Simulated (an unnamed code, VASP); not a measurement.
## BaLiF3 in VASP and in the unnamed code

Contents of INCAR:

```
SYSTEM = BaLiF3
ALGO = Normal
EDIFF = 1E-6
ENCUT = 1350
GGA = CA
GGA_COMPAT = .False.
ISIF = 2
ISMEAR = 0
LASPH = .True.
LCHARG = .True.
LELF = .True.
LREAL = .False.
LVHAR = .True.
LWAVE = .False.
NBANDS = 25
NELM = 120
PREC = Accurate
SIGMA = 0.05
```

Contents of KPOINTS:

```
k-points
0
Gamma
  6 6 6
  0 0 0
```

POSCAR

```
BaLiF3
1.0
    3.9287529154      0.0000000000      0.0000000000
    0.0000000000      3.9287529154      0.0000000000
    0.0000000000      0.0000000000      4.0484103646
Ba Li F
1 1 3
Direct
    0.0000000000      0.0000000000      0.0000000000
    0.5000000000      0.5000000000      0.5000000000
    0.0000000000      0.5000000000      0.5000000000
    0.5000000000      0.5000000000      0.0000000000
    0.5000000000      0.0000000000      0.5000000000
```

Input for the unnamed code:

```yaml
crystal:
  lattice:
    - [3.9287529154, 0.0, 0.0]
    - [0.0, 3.9287529154, 0.0]
    - [0.0, 0.0, 4.0484103646]
  atoms:
    - { symbol: Ba, position: [0.0, 0.0, 0.0] }
    - { symbol: Li, position: [0.5, 0.5, 0.5] }
    - { symbol: F, position: [0.0, 0.5, 0.5] }
    - { symbol: F, position: [0.5, 0.5, 0.0] }
    - { symbol: F, position: [0.5, 0.0, 0.5] }
basis:
  ecutwfc: 420
kpoints:
  mp_grid: { grid: [6, 6, 6] }
hamiltonian:
  xc: lda
scf:
  occupations: { method: gaussian, width: 0.05 }
output:
  forces: true
  stress: true
  eigenvalues: true
```

Change from the starting cell: strain -0.015 along x and y, +0.015 along z, atoms carried along.

Alike in both runs: task single point; functional LDA; k mesh 6 × 6 × 6; occupations gaussian, width 0.05 eV; no spin polarisation.

```csv
,VASP,unnamed code
version,VASP 6.6.1,unnamed code
potentials or method,"VASP PAW LDA potentials, release 64 (Ba_sv, Li_sv, F_h)","scalar-relativistic, plane waves, PAW"
plane-wave cutoff (eV),1350,420
valence electrons in the cell,34,34
```

The unnamed code gave:

| Item | Value |
| --- | --- |
| gap on the k mesh at the Fermi level (eV) | 6.43 |
| least direct gap on the mesh (eV) | 6.43 |
| pressure (GPa) | -4.9 |
| traceless stress, the component that is largest in VASP (GPa) | -1.68 |

Q: What did VASP give for the same quantities?

A: gap on the k mesh at the Fermi level (eV): 6.34; least direct gap on the mesh (eV): 6.34; pressure (GPa): -4.2; traceless stress, the component that is largest in VASP (GPa): -1.72.

LDA's correlation is that of Perdew and Zunger in VASP and of Perdew and Wang (1992) in the unnamed code.

Neither program's run includes spin-orbit coupling.
